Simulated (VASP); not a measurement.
Input of a VASP 6.6.1 run:

File POSCAR:

```
CuNiCO
1.0
    3.4018710700      0.0000000000      0.0000000000
    0.0000000000      3.4018710700      0.0000000000
    0.0000000000      0.0000000000      7.6949096800
Cu C Ni O
2 2 2 2
Direct
    0.7500000000      0.2500000000      0.5000000000
    0.2500000000      0.7500000000      0.5000000000
    0.2500000000      0.2500000000      0.3442000000
    0.7500000000      0.7500000000      0.6558000000
    0.2500000000      0.7500000000      0.0000000000
    0.7500000000      0.2500000000      0.0000000000
    0.2500000000      0.2500000000      0.9256000000
    0.7500000000      0.7500000000      0.0744000000
```

File INCAR.step1:

```
ALGO     = Normal         # electronic algorithm
EDIFF    = 1E-4           # SCF threshold, eV
ENCUT    = 520            # plane-wave cutoff, eV
GGA      = PE             # functional
ISMEAR   = -1             # smearing method
LASPH    = True           # aspherical terms in the spheres
LCHARG   = False          # write CHGCAR
LREAL    = False          # projectors in reciprocal space
LWAVE    = True           # write WAVECAR
NBANDS   = 41             # bands
NELM     = 60             # most SCF steps
PREC     = Accurate       # precision mode
SIGMA    = 0.1            # smearing width, eV
```

File INCAR.step2:

```
ALGO     = Normal         # electronic algorithm
EDIFF    = 1E-6           # SCF threshold, eV
ENCUT    = 520            # plane-wave cutoff, eV
ISIF     = 2              # what is computed and relaxed
ISMEAR   = -1             # smearing method
ISTART   = 1            
LASPH    = True           # aspherical terms in the spheres
LCHARG   = False          # write CHGCAR
LMIXTAU  = True         
LREAL    = False          # projectors in reciprocal space
LWAVE    = False          # write WAVECAR
METAGGA  = R2SCAN         # meta-GGA
NBANDS   = 41             # bands
NELM     = 60             # most SCF steps
PREC     = Accurate       # precision mode
SIGMA    = 0.1            # smearing width, eV
```

The input KPOINTS:

```
k-points
0
Gamma
  10 10 5
```

Potentials or basis: VASP PAW PBE potentials, release 64 (Cu, C, Ni, O).

Command:

```sh
$ cat potpaw_PBE.64/Cu/POTCAR potpaw_PBE.64/C/POTCAR potpaw_PBE.64/Ni/POTCAR potpaw_PBE.64/O/POTCAR > POTCAR
$ cp INCAR.step1 INCAR
$ mpirun -np 1 vasp_std > vasp.out
$ cp INCAR.step2 INCAR
$ mpirun -np 1 vasp_std > vasp.out
```

Task: Predict the largest force.

Result: 2.481 eV/Å.

Task: Estimate the pressure.

Result: 14.7 GPa.

Task: What does it give for the band gap on the k mesh?

Result: Zero (bands 31 and 32 overlap by 1.70 eV).

Forces in eV/Å, atoms in the order of the input:
```
Cu   0.000  0.000  0.000
Cu   0.000  0.000  0.000
C    0.000  0.000  2.481
C    0.000  0.000 -2.481
Ni   0.000  0.000  0.000
Ni   0.000  0.000  0.000
O    0.000  0.000 -0.561
O    0.000  0.000  0.561
```

Caveat: the stress differs along the axes, from -12 to 28 GPa; the PAW data sets were made with another functional, which shifts forces and pressure a little; the run has no spin polarisation. With open d or f shells a metallic result of r2SCAN can be an artefact of self-interaction; +U or a hybrid may open a gap.

The r2SCAN single point behind this (8 atoms in its input) took 9.5 min on one MPI rank of Intel Xeon Platinum 8488C (Sapphire Rapids). The host was shared with other jobs, which can slow a run.
